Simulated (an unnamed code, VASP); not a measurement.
**LaHfO: VASP beside the unnamed code**

INCAR

```
SYSTEM = LaHfO
PREC     = Accurate       ! precision mode
ENCUT    = 600            ! plane-wave cutoff, eV
EDIFF    = 1E-6           ! SCF threshold, eV
ISMEAR   = 0              ! smearing method
SIGMA    = 0.1            ! smearing width, eV
LREAL    = .FALSE.        ! projectors in reciprocal space
LASPH    = .TRUE.         ! aspherical terms in the spheres
NELM     = 100            ! most SCF steps
ALGO     = Normal         ! electronic algorithm
ISIF     = 3              ! what is computed and relaxed
LWAVE    = .FALSE.        ! write WAVECAR
LCHARG   = .FALSE.        ! write CHGCAR
GGA      = PE             ! functional
IBRION   = 2              ! ionic algorithm
NSW      = 80             ! ionic steps
EDIFFG   = -0.001         ! ionic threshold
```

File KPOINTS:

```
Automatic mesh
0
G
  10 10 8
  0 0 0
```

POSCAR

```
LaHfO
1.0
    3.7196000498      0.0000000000      0.0000000000
    0.0000000000      3.7196000498      0.0000000000
    0.0000000000      0.0000000000      4.3002551059
La Hf O
1 1 1
Direct
    0.5000000000      0.5000000000      0.5000000000
    0.0000000000      0.0000000000      0.0000000000
    0.0000000000      0.0000000000      0.5000000000
```

Input for the unnamed code:

```yaml
crystal:
  lattice:
    - [3.7196000498, 0.0, 0.0]
    - [0.0, 3.7196000498, 0.0]
    - [0.0, 0.0, 4.3002551059]
  atoms:
    - { symbol: La, position: [0.5, 0.5, 0.5] }
    - { symbol: Hf, position: [0.0, 0.0, 0.0] }
    - { symbol: O, position: [0.0, 0.0, 0.5] }
basis:
  ecutwfc: 420
kpoints:
  mp_grid: { grid: [10, 10, 8] }
hamiltonian:
  xc: pbe
scf:
  occupations: { method: gaussian, width: 0.1 }
output:
  forces: true
  stress: true
  eigenvalues: true
relax:
  adjacent_minimum: "off"
  f_tol: 0.001
  max_steps: 60
  cell: { stress_tol: 0.01 }
```

Alike in both runs: task relaxation of cell and atoms; functional PBE; k mesh 10 × 10 × 8; occupations gaussian, width 0.1 eV; no spin polarisation.

|  | VASP | unnamed code |
| --- | --- | --- |
| version | VASP 6.6.1 | unnamed code |
| potentials or method | VASP PAW PBE potentials, release 64 (La, Hf_pv, O) | scalar-relativistic, plane waves, PAW |
| plane-wave cutoff (eV) | 600 | 420 |
| valence electrons in the cell | 27 | 43 |

|  | VASP | unnamed code | unnamed code less VASP |
| --- | --- | --- | --- |
| gap on the k mesh at the Fermi level, each at its own relaxed structure (eV) | none | none | - |
| relaxed volume (Å³/atom) | 19.74 | 19.83 | +0.100 |
| relaxed length of the cell vector where the two differ most in proportion (Å) | 4.279 | 4.299 | +0.0202 |

A gap of «none» marks a metal or a gap that the smearing closes. VASP's potentials hold 27 valence electrons a cell and the unnamed code's 43, so a difference there can come from the potentials and not from the codes.

Spin-orbit coupling is off throughout.

Cost of the runs:

|  | VASP | unnamed code |
| --- | --- | --- |
| wall time | not given | 10 s |
| run on | 1 core | 3 threads |
| processor | Intel Xeon Platinum 8488C (Sapphire Rapids) | Intel Xeon 6975P-C (Granite Rapids) |
| launch command | `mpirun -np 1 vasp_std > vasp.out` | `dft run input.yaml --threads 3 --pin off --max-ram 7680MiB --backend cpu --events-out ev --progress --plain --runs-dir out` |

Each time is that of a single run on a host shared with other jobs, which can slow it. The unnamed code's time covers its whole relaxation, of 5 steps. The unnamed code was a development build.
